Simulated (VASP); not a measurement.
Write the native input for VASP 6.6.1 that does the following.

```
Task                   : single point
Functional             : PBE
Potentials or basis    : VASP PAW PBE potentials, release 64 (Pa, Br)
Cutoff                 : 520 eV
k mesh                 : 4 × 4 × 4
Occupations            : gaussian, width 0.05 eV
Spin                   : collinear spin
Starting moments       : [1.8, 0.0, 0.0, 0.0] μB
Dipole correction      : no
Further INCAR settings : ALGO = Fast; EDIFF = 1e-06; NBANDS = 29
```

The structure of PaBr3 lies in POSCAR:

```
PaBr3
1.0
    5.7580571305      0.0000000000      0.0000000000
    0.0000000000      5.7580571305      0.0000000000
    0.0000000000      0.0000000000      5.7580571305
Pa Br
1 3
Direct
    0.0000000000      0.0000000000      0.0000000000
    0.5000000000      0.0000000000      0.0000000000
    0.0000000000      0.0000000000      0.5000000000
    0.0000000000      0.5000000000      0.0000000000
```

One way to write it, as run:

INCAR

```
SYSTEM = PaBr3
PREC = Accurate ; ENCUT = 520
EDIFF = 1E-6 ; ISMEAR = 0
SIGMA = 0.05 ; LREAL = .False.
LASPH = .True. ; NELM = 150
ALGO = Fast ; ISIF = 2
LWAVE = .False. ; LCHARG = .False.
ISPIN = 2 ; MAGMOM = 1.8 0 0 0
LORBIT = 11 ; LMAXMIX = 6
GGA = PE ; NBANDS = 29
```

KPOINTS

```
Automatic mesh
0
Gamma
  4 4 4
  0 0 0
```

Potentials or basis: VASP PAW PBE potentials, release 64 (Pa, Br).

Command:

```sh
$ cat potpaw_PBE.64/Pa/POTCAR potpaw_PBE.64/Br/POTCAR > POTCAR
$ mpirun -np 1 vasp_std > vasp.out
```

It gave:

- Pressure: 0.1 GPa
- Band gap on the k mesh: zero (filled and empty bands overlap)
- Net moment: 2.00 μB per cell
- Site moments: Pa +1.78; Br -0.03 μB
- Valence electrons inside the program's atomic spheres: Pa 10.50; Br 4.90

Caveat: spin-orbit coupling is left out, which moves the levels of the heavy elements.

It took 3.7 min on 1 thread of Intel(R) Xeon(R) Platinum 8488C (Sapphire Rapids), on a shared host, peak memory 0.46 GiB.
